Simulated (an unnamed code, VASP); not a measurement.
One calculation of Zr3SiO8, two programs

```
Si Zr O
1.0
     3.57937    3.57937    0.00000
    -3.57937    3.57937    0.00000
     0.00000    0.00000    5.20289
Si Zr O
1 3 8
Direct
  0.00000 0.50000 0.50000
  0.50000 0.00000 0.50000
  0.00000 0.00000 0.00000
  0.50000 0.50000 0.00000
  0.25000 0.25000 0.69721
  0.75000 0.75000 0.69721
  0.25000 0.75000 0.80279
  0.75000 0.25000 0.80279
  0.25000 0.75000 0.30279
  0.75000 0.25000 0.30279
  0.25000 0.25000 0.19721
  0.75000 0.75000 0.19721
```

Alike in both runs: task single point; functional PBE; k mesh 4 × 4 × 4; occupations gaussian, width 0.1 eV; no spin polarisation.

```csv
,VASP,unnamed code
version,VASP 6.6.1,unnamed code
potentials or method,"VASP PAW PBE potentials, release 64 (Si, Zr_sv, O)","scalar-relativistic, plane waves, PAW"
plane-wave cutoff (eV),600,420
valence electrons in the cell,88,88
```

```tsv
	VASP	unnamed code	unnamed code less VASP
gap on the k mesh at the Fermi level (eV)	1.82	1.83	+0.010
least direct gap on the mesh (eV)	1.90	1.91	+0.009
pressure (GPa)	-4.3	-4.4	-0.10
traceless stress, the component that is largest in VASP (GPa)	2.96	3.03	+0.070
rms of the force components (eV/Å)	1.092	1.089	-0.0024
```

Atom by atom the forces differ by 0.010 eV/Å (rms over components).

Run times:

|  | VASP | unnamed code |
| --- | --- | --- |
| wall time | not given | 0.79 s |
| run on | 1 core | 8 threads |
| processor | virtual AMD Turin | AMD EPYC 9R45 (Zen 5) |
| launch command | `mpirun -np 1 vasp_std > vasp.out` | `dft run input.yaml --threads 8 --pin off --max-ram 20480MiB --backend cpu --events-out ev --progress --plain --runs-dir out` |

Each run was timed once on a host shared with other jobs, which can slow it. A time includes anything else that the run computed. The unnamed code was a development build.
